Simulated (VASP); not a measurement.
Write the native input for VASP 6.6.1 that does the following.

```yaml
Task: single point
Functional: LDA
Potentials_or_basis: VASP PAW LDA potentials, release 64 (Ni)
Cutoff: 520 eV
k_mesh: 24 × 24 × 24
Occupations: gaussian, width 0.15 eV
Spin: collinear spin, ferromagnetic start
Starting_moments: "[0.5] μB"
Fixed_moment: 0.5 μB
Dipole_correction: no
Further_INCAR_settings: ALGO = Normal; EDIFF = 1e-07; NBANDS = 15
```

The structure of Ni lies in POSCAR:

```
Ni
1.0
    0.0000000000      1.7457037470      1.7457037470
    1.7457037470      0.0000000000      1.7457037470
    1.7457037470      1.7457037470      0.0000000000
Ni
1
Direct
    0.0000000000      0.0000000000      0.0000000000
```

The input as run:

INCAR

```
SYSTEM = Ni
ALGO     = Normal         ! electronic algorithm
EDIFF    = 1E-7           ! SCF threshold, eV
ENCUT    = 520            ! plane-wave cutoff, eV
GGA      = CA             ! functional
ISIF     = 2              ! what is computed and relaxed
ISMEAR   = 0              ! smearing method
ISPIN    = 2              ! spin polarisation
LASPH    = .True.         ! aspherical terms in the spheres
LCHARG   = .True.         ! write CHGCAR
LELF     = .True.         ! ELF
LMAXMIX  = 4              ! l up to which the mixer works
LORBIT   = 11             ! projections on sites
LREAL    = .False.        ! projectors in reciprocal space
LVHAR    = .True.       
LWAVE    = .False.        ! write WAVECAR
MAGMOM   = 0.5            ! initial moments
NBANDS   = 15             ! bands
NELM     = 150            ! most SCF steps
NUPDOWN  = 0.5            ! fixed moment
PREC     = Accurate       ! precision mode
SIGMA    = 0.15           ! smearing width, eV
```

KPOINTS

```
k-points
0
Gamma
  24 24 24
  0 0 0
```

Potentials or basis: VASP PAW LDA potentials, release 64 (Ni).

The run is started by

```console
$ cat potpaw_LDA.64/Ni/POTCAR > POTCAR
$ mpirun -np 1 vasp_std > vasp.out
```

It gave:

```
Pressure                                              : -13.2 GPa
Net moment                                            : 0.50 μB per cell
Site moments                                          : Ni +0.51 μB
Valence electrons inside the program's atomic spheres : Ni 9.36
```

Caveat: the cell stands under tension; the total moment is fixed, so each spin has its own Fermi level and the state may be an excited one.

Run time: 2.2 min on 1 thread of Oxide Virtual Turin-like Processor, with other jobs on the host, peak memory 0.16 GiB.
